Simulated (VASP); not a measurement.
Runs of VASP 6.6.1 on P. The structure is that of space group Im-3m (No. 229), or close to it. The cells are those of the table. This isn't the form of P at room conditions, which is orthorhombic.

```csv
cell,k mesh,gap on the mesh (eV),pressure (GPa)
"a = 2.386 Å, angles 109.5°, 1 atom",24 × 24 × 24,none,47.4
"a = 2.016 Å, angles 109.5°, 1 atom",24 × 24 × 24,none,393.1
"a = 2.073 Å, angles 109.5°, 1 atom",24 × 24 × 24,none,(a)
"a = 2.603 Å, angles 109.5°, 1 atom",24 × 24 × 24,none,-0.1
"a = 2.243 Å, angles 109.5°, 1 atom",24 × 24 × 24,none,118.6
"a = 2.792 Å, angles 109.5°, 1 atom",8 × 8 × 8,none,-16.1
"a = 2.154 Å, angles 109.5°, 1 atom",8 × 8 × 8,none,197.8
"a = 2.151 Å, angles 109.5°, 1 atom",24 × 24 × 24,none,(b)
```

Alike in all rows: task single point; level LDA; potentials or basis VASP PAW LDA potentials, release 64 (P); no spin polarisation; cutoff (eV) 500; smearing gaussian 0.1 eV.

**Question.** Estimate the missing entries.

**Answer.** (a) 295.6; (b) 197.5.

Caveats: some runs use coarse meshes; an odd number of electrons without spin polarisation forces a metal; a magnetic or distorted state may lie lower; the cell stands under pressure (at least some runs); the cell stands under tension (at least some runs).

A gap of «none» marks levels without a gap at the run's occupations.

Run times: 8 timed runs behind this (LDA single point) took 1.4 to 21 s of wall time each (median 7.9 s), on one MPI rank of Intel Xeon (Emerald Rapids) or Intel Xeon 8481C. Launch command: `mpirun -np 1 vasp_std > vasp.out`. The hosts were shared, so the times are rough.
